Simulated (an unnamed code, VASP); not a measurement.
**One calculation of BN, two programs**

INCAR

```
PREC = Accurate
ENCUT = 520
EDIFF = 1E-6
ISMEAR = 0
SIGMA = 0.05
LREAL = False
LASPH = True
NELM = 80
ALGO = Normal
ISIF = 2
LWAVE = False
LCHARG = False
NBANDS = 16
```

KPOINTS

```
Automatic mesh
0
Gamma
  12 12 4
```

The input POSCAR:

```
BN
1.0
    2.4279261690      0.0000000000      0.0000000000
   -1.2139630845      2.1026457409      0.0000000000
    0.0000000000      0.0000000000      7.1497569825
B N
2 2
Direct
    0.3333333333      0.6666666667      0.2500000000
    0.6666666667      0.3333333333      0.7500000000
    0.3333333333      0.6666666667      0.7500000000
    0.6666666667      0.3333333333      0.2500000000
```

Input for the unnamed code:

```yaml
crystal:
  lattice:
    - [2.427926169, 0.0, 0.0]
    - [-1.2139630845, 2.1026457409, 0.0]
    - [0.0, 0.0, 7.1497569825]
  atoms:
    - { symbol: B, position: [0.3333333333, 0.6666666667, 0.25] }
    - { symbol: B, position: [0.6666666667, 0.3333333333, 0.75] }
    - { symbol: "N", position: [0.3333333333, 0.6666666667, 0.75] }
    - { symbol: "N", position: [0.6666666667, 0.3333333333, 0.25] }
basis:
  ecutwfc: 520.0
kpoints:
  mp_grid: { grid: [12, 12, 4] }
hamiltonian:
  xc: lda
  pseudopotentials: { kind: paw, paw: { folder: soft_1 } }
scf:
  occupations: { method: gaussian, width: 0.05 }
output:
  forces: true
  stress: true
  eigenvalues: true
```

Alike in both runs: task single point; functional LDA; k mesh 12 × 12 × 4; occupations gaussian, width 0.05 eV; no spin polarisation.

```csv
,VASP,unnamed code
version,VASP 6.6.1,unnamed code
potentials or method,"VASP PAW LDA potentials, release 64 (B, N), cutoff 520 eV","scalar-relativistic, plane waves, PAW"
valence electrons in the cell,16,16
```

|  | VASP | unnamed code | unnamed code less VASP |
| --- | --- | --- | --- |
| gap on the k mesh at the Fermi level (eV) | 4.34 | 4.35 | +0.013 |
| least direct gap on the mesh (eV) | 4.74 | 4.75 | +0.006 |
| pressure (GPa) | 18.9 | 18.3 | -0.58 |
| traceless stress, the component that is largest in VASP (GPa) | -20.52 | -19.73 | +0.785 |

LDA's correlation is that of Perdew and Zunger in VASP and of Perdew and Wang (1992) in the unnamed code.

Cost of the runs:

|  | unnamed code | VASP |
| --- | --- | --- |
| wall time | 1.3 s | not given |
| run on | 1 thread | 1 core |
| processor | Intel Xeon 6975P-C (Granite Rapids) | Intel Xeon 8259CL |
| launch command | `dft run input.yaml --threads 1 --pin off --max-ram 2048MiB --backend cpu --events-out ev --progress --plain --runs-dir out` | `mpirun -np 1 vasp_std > vasp.out` |

Each time is that of a single run on a shared host, so it is rough. A run may also have computed things that aren't shown. The unnamed code was a development build. These times show the scale of the cost.
